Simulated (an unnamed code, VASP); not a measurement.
**One calculation of CdAg, two programs**

POSCAR

```
CdAg
1.0
    3.5153717493      0.0000000000      0.0000000000
    0.0000000000      3.5153717493      0.0000000000
    0.0000000000      0.0000000000      2.9880659869
Cd Ag
1 1
Direct
    0.5000000000      0.5000000000      0.5000000000
    0.0000000000      0.0000000000      0.0000000000
```

The input INCAR.step1:

```
PREC = Accurate ; ENCUT = 520
ISMEAR = 0 ; SIGMA = 0.15
LREAL = F ; LASPH = T
NELM = 80 ; NBANDS = 18
GGA = PE ; ALGO = Normal
EDIFF = 1E-4 ; LWAVE = T
LCHARG = F
```

File INCAR.step2:

```
PREC = Accurate ; ENCUT = 520
EDIFF = 1E-7 ; ISMEAR = 0
SIGMA = 0.15 ; LREAL = F
LASPH = T ; NELM = 80
ALGO = Normal ; ISIF = 2
LWAVE = F ; LCHARG = F
METAGGA = R2SCAN ; LMIXTAU = T
NBANDS = 18 ; ISTART = 1
```

KPOINTS

```
regular mesh
0
Gamma
  16 16 16
```

Input for the unnamed code:

```yaml
crystal:
  lattice:
    - [3.5153717493, 0.0, 0.0]
    - [0.0, 3.5153717493, 0.0]
    - [0.0, 0.0, 2.9880659869]
  atoms:
    - { symbol: Cd, position: [0.5, 0.5, 0.5] }
    - { symbol: Ag, position: [0.0, 0.0, 0.0] }
basis:
  ecutwfc: 500
kpoints:
  mp_grid: { grid: [16, 16, 16] }
hamiltonian:
  xc: r2scan
scf:
  occupations: { method: gaussian, width: 0.15 }
output:
  forces: true
  stress: true
  eigenvalues: true
```

Alike in both runs: task single point; functional r2SCAN; k mesh 16 × 16 × 16; occupations gaussian, width 0.15 eV; no spin polarisation.

|  | VASP | unnamed code |
| --- | --- | --- |
| version | VASP 6.6.1 | unnamed code |
| potentials or method | VASP PAW PBE potentials, release 64 (Cd, Ag) | scalar-relativistic, plane waves, PAW |
| plane-wave cutoff (eV) | 520 | 500 |
| valence electrons in the cell | 23 | 39 |

|  | VASP | unnamed code | unnamed code less VASP |
| --- | --- | --- | --- |
| gap on the k mesh at the Fermi level (eV) | none | none | - |
| pressure (GPa) | 2.3 | 1.8 | -0.50 |
| traceless stress, the component that is largest in VASP (GPa) | 2.54 | 2.53 | -0.012 |

VASP's potentials were made for PBE, not for r2SCAN. A gap of «none» marks a metal or a gap that the smearing closes. VASP's potentials hold 23 valence electrons a cell and the unnamed code's 39, so a difference there can come from the potentials and not from the codes.

How long it took:

- unnamed code: 41 s of wall time on 1 thread of an Arm Neoverse V1, started by `dft run input.yaml --threads 1 --pin off --max-ram 2560MiB --backend cpu --events-out ev --progress --plain --runs-dir out`.

Each run was timed once on a host shared with other jobs, which can slow it. A time includes anything else that the run computed. The unnamed code was a development build. These times show the scale of the cost.
